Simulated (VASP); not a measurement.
## LiPaO2: single point with PBEsol

Crystal: LiPaO2.

```
Li Pa O
1.0
     1.82389    1.05302    6.74497
    -1.82389    1.05302    6.74497
     0.00000   -2.10605    6.74497
Li Pa O
1 1 2
Cartesian
  0.0000 0.0000 10.1174
  0.0000 0.0000 0.0000
  0.0000 0.0000 5.9536
  0.0000 0.0000 14.2813
```

* Program: VASP 6.6.1
* Task: single point
* Functional: PBEsol
* Potentials or basis: VASP PAW PBE potentials, release 64 (Li_sv, Pa, O)
* Cutoff: 520 eV
* k mesh: 6 × 6 × 6
* Occupations: gaussian, width 0.05 eV
* Spin: collinear spin
* Starting moments: [0.0, 0.49, 0.0, 0.0] μB
* Dipole correction: no
* Further INCAR settings: ALGO = Normal; EDIFF = 1e-06; NBANDS = 26

* Largest force: 0.025 eV/Å
* Net moment: 0.64 μB per cell
* Site moments: Li +0.00; Pa +0.55; O -0.02 μB
* Valence electrons inside the program's atomic spheres: Li 2.04; Pa 10.97; O 5.03

Forces in eV/Å, atoms in the order of the input:
```
Li   0.000  0.000  0.000
Pa   0.000  0.000  0.000
O    0.000  0.000  0.025
O    0.000  0.000 -0.025
```

Levels at points of the mesh, in eV from the Fermi level:
Spin up:
```
           k point  band 10  band 11  band 12  band 13  band 14  band 15  band 16  band 17  band 18  band 19
(0.00, 0.00, 0.00)    -6.67    -5.62    -4.82    -4.82    -1.64    -0.06     0.51     0.51     1.03     2.02
(0.50, 0.00, 0.00)    -5.23    -4.99    -4.89    -4.67    -0.23     0.04     0.14     0.46     0.50     0.94
(0.50, 0.50, 0.00)    -5.26    -4.92    -4.89    -4.67    -0.18     0.14     0.27     0.45     0.46     0.82
(0.50, 0.50, 0.50)    -6.56    -5.74    -4.82    -4.82    -1.19    -0.03     0.38     0.51     0.51     1.03
```
Spin down:
```
           k point  band 10  band 11  band 12  band 13  band 14  band 15  band 16  band 17  band 18  band 19
(0.00, 0.00, 0.00)    -6.66    -5.58    -4.76    -4.76    -1.54     0.19     0.78     0.78     1.28     2.31
(0.50, 0.00, 0.00)    -5.21    -4.99    -4.84    -4.61     0.12     0.15     0.35     0.76     0.81     1.14
(0.50, 0.50, 0.00)    -5.24    -4.92    -4.84    -4.61     0.18     0.35     0.46     0.63     0.80     1.03
(0.50, 0.50, 0.50)    -6.55    -5.69    -4.76    -4.76    -1.11     0.21     0.59     0.78     0.78     1.28
```

Wall time 19 min on 1 thread of AMD EPYC 7R43 64-Core Processor (Zen 3), with other jobs on the host, peak memory 0.52 GiB.

Caveat: a moment this small can come from the mesh or the smearing; the PAW data sets were made with another functional, which shifts forces and pressure a little; spin-orbit coupling is left out, which moves the levels of the heavy elements.
